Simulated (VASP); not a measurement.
Input of a VASP 6.6.1 run:

Contents of POSCAR:

```
CaO
1.0
    0.0000000000      2.4151779043      2.4151779043
    2.4151779043      0.0000000000      2.4151779043
    2.4151779043      2.4151779043      0.0000000000
Ca O
1 1
Direct
    0.0000000000      0.0000000000      0.0000000000
    0.5000000000      0.5000000000      0.5000000000
```

INCAR.step1

```
PREC = Accurate
ENCUT = 600
ISMEAR = -1
SIGMA = 0.02
LREAL = F
LASPH = T
NELM = 80
GGA = PE
ALGO = Normal
EDIFF = 1E-4
LWAVE = T
LCHARG = F
```

Contents of INCAR.step2:

```
PREC = Accurate
ENCUT = 600
EDIFF = 1E-7
ISMEAR = -1
SIGMA = 0.02
LREAL = F
LASPH = T
NELM = 80
ALGO = Normal
ISIF = 3
LWAVE = F
LCHARG = F
METAGGA = R2SCAN
LMIXTAU = T
IBRION = 2
NSW = 80
EDIFFG = -0.005
ISTART = 1
```

The input KPOINTS:

```
Automatic mesh
0
Gamma
  8 8 8
```

Potentials or basis: VASP PAW PBE potentials, release 64 (Ca_sv, O).

The run is started by

```sh
$ cat potpaw_PBE.64/Ca_sv/POTCAR potpaw_PBE.64/O/POTCAR > POTCAR
$ cp INCAR.step1 INCAR
$ mpirun -np 1 vasp_std > vasp.out
$ cp INCAR.step2 INCAR
$ mpirun -np 1 vasp_std > vasp.out
```

Predict the band gap on the k mesh.

4.19 eV (least direct gap 4.56 eV).

Predict the space group after relaxing (to 0.1 Å).

Fm-3m (No. 225).

The path:
```csv
step,energy change (eV),largest force (eV/Å),pressure (GPa),volume (Å³)
1,0.0000,0.0000,-1.61,28.18
2,-0.0016,0.0000,0.74,27.60
3,-0.0020,0.0000,0.01,27.78
```

Caveat: the PAW data sets were made with another functional, which shifts forces and pressure a little. A k mesh can miss the band edges.

A run of the r2SCAN cell relaxation behind this (2 atoms in its input) took 1.9 min on one MPI rank of AMD EPYC 9R45 (Zen 5). The host was shared, so the time is rough.
